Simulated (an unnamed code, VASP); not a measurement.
# PtS2: VASP beside the unnamed code

```
CELL_PARAMETERS angstrom
5.20530 0.00000 0.00000
0.00000 5.20530 0.00000
0.00000 0.00000 5.20530
ATOMIC_POSITIONS crystal
Pt 0.00000 0.00000 0.00000
Pt 0.50000 0.50000 0.50000
S 0.75000 0.75000 0.75000
S 0.25000 0.25000 0.75000
S 0.75000 0.25000 0.25000
S 0.25000 0.75000 0.25000
```

Alike in both runs: functional PBE; k mesh 8 × 8 × 8; occupations gaussian, width 0.1 eV; no spin polarisation.

The unnamed code relaxed the structure, and its values are those at the end. VASP's run is a single point on that final structure, the one shown.

|  | VASP | unnamed code |
| --- | --- | --- |
| version | VASP 6.6.1 | unnamed code |
| potentials or method | VASP PAW PBE potentials, release 64 (Pt, S) | scalar-relativistic, plane waves, PAW |
| plane-wave cutoff (eV) | 520 | 420 |
| valence electrons in the cell | 44 | 60 |

VASP gave:

| Quantity | Value |
| --- | --- |
| gap on the k mesh at the Fermi level (eV) | none |
| pressure (GPa) | -0.2 |

Task: Which values does the unnamed code return?

Result: gap on the k mesh at the Fermi level (eV): none; pressure (GPa): 0.0.

A gap of «none» marks a metal or a gap that the smearing closes. VASP's potentials hold 44 valence electrons a cell and the unnamed code's 60, so a difference there can come from the potentials and not from the codes.

Neither program's run includes spin-orbit coupling.

Cost of the runs:

- unnamed code: 31 s of wall time on 1 thread of an Arm Neoverse V2, started by `dft run input.yaml --threads 1 --pin off --max-ram 2560MiB --backend cpu --events-out ev --progress --plain --runs-dir out`.

Each time is that of a single run on a host shared with other jobs, which can slow it. The unnamed code's time covers its whole relaxation, of 3 steps. The unnamed code was a development build. These times show the scale of the cost.
